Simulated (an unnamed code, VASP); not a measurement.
## Sr2SO: VASP beside the unnamed code

```
O S Sr
1.0
     1.97121    1.13808    6.52316
    -1.97121    1.13808    6.52316
     0.00000   -2.27616    6.52316
O S Sr
1 1 2
Direct
  0.00000 0.00000 0.00000
  0.50000 0.50000 0.50000
  0.26082 0.26082 0.26082
  0.73918 0.73918 0.73918
```

Alike in both runs: task single point; functional r2SCAN; k mesh 8 × 8 × 8; no spin polarisation.

```csv
,VASP,unnamed code
version,VASP 6.6.1,unnamed code
potentials or method,"VASP PAW PBE potentials, release 64 (O, S, Sr_sv)","plane waves, PAW"
plane-wave cutoff (eV),520,500
occupations,"gaussian, width 0.01 eV",fixed
valence electrons in the cell,32,32
```

VASP gave:

- gap on the k mesh at the Fermi level (eV): 2.81
- pressure (GPa): 0.3
- rms of the force components (eV/Å): 0.003

Question: Which values does the unnamed code return?

Answer: gap on the k mesh at the Fermi level (eV): 2.84; pressure (GPa): 0.0; rms of the force components (eV/Å): 0.000.

VASP's potentials were made for PBE, not for r2SCAN. Atom by atom the forces differ by 0.003 eV/Å (rms over components).

Cost of the runs:

- unnamed code: 11 s of wall time on 2 threads of an Arm Neoverse V1, started by `dft run input.yaml --threads 2 --pin off --max-ram 2764MiB --backend cpu --events-out ev --progress --plain --runs-dir out`.

Each run was timed once on a shared host, so it is rough. A run may also have computed things that aren't shown. The unnamed code was a development build.
